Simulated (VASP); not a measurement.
A run of VASP 6.6.1 is set up as follows.

INCAR

```
ALGO     = Normal         # electronic algorithm
EDIFF    = 1E-6           # SCF threshold, eV
ENCUT    = 500            # plane-wave cutoff, eV
GGA      = PE             # functional
GGA_COMPAT= F            
ISIF     = 2              # what is computed and relaxed
ISMEAR   = -1             # smearing method
LASPH    = T              # aspherical terms in the spheres
LCHARG   = T              # write CHGCAR
LELF     = T              # ELF
LREAL    = F              # projectors in reciprocal space
LVHAR    = T            
LWAVE    = F              # write WAVECAR
NBANDS   = 12             # bands
NELM     = 120            # most SCF steps
PREC     = Accurate       # precision mode
SIGMA    = 0.06122561905347299 # smearing width, eV
```

Contents of KPOINTS:

```
k-points
0
Gamma
  16 16 16
```

POSCAR

```
Cr
1.0
    2.3851089321      0.0000000000      0.0000000000
    0.0000000000      2.3851089321      0.0000000000
    0.0000000000      0.0000000000      2.3851089321
Cr
1
Direct
    0.0000000000      0.0000000000      0.0000000000
```

Potentials or basis: VASP PAW PBE potentials, release 64 (Cr_pv).

Command:

```console
$ cat potpaw_PBE.64/Cr_pv/POTCAR > POTCAR
$ mpirun -np 1 vasp_std > vasp.out
```

Problem. What does it give for the pressure?

Solution. -9.9 GPa.

Problem. Predict the band gap on the k mesh.

Solution. Zero (band 6 reaches 9.90 eV, above the bottom of band 7 at 8.31 eV).

Caveat: the run has no spin polarisation. Spin polarisation is off, so any magnetic state and its effect on volume and gap are missing.

Timing: the PBE single point behind this needed 26 s (wall time) on one MPI rank of Intel Xeon 8259CL. The host was shared with other jobs, which can slow a run.
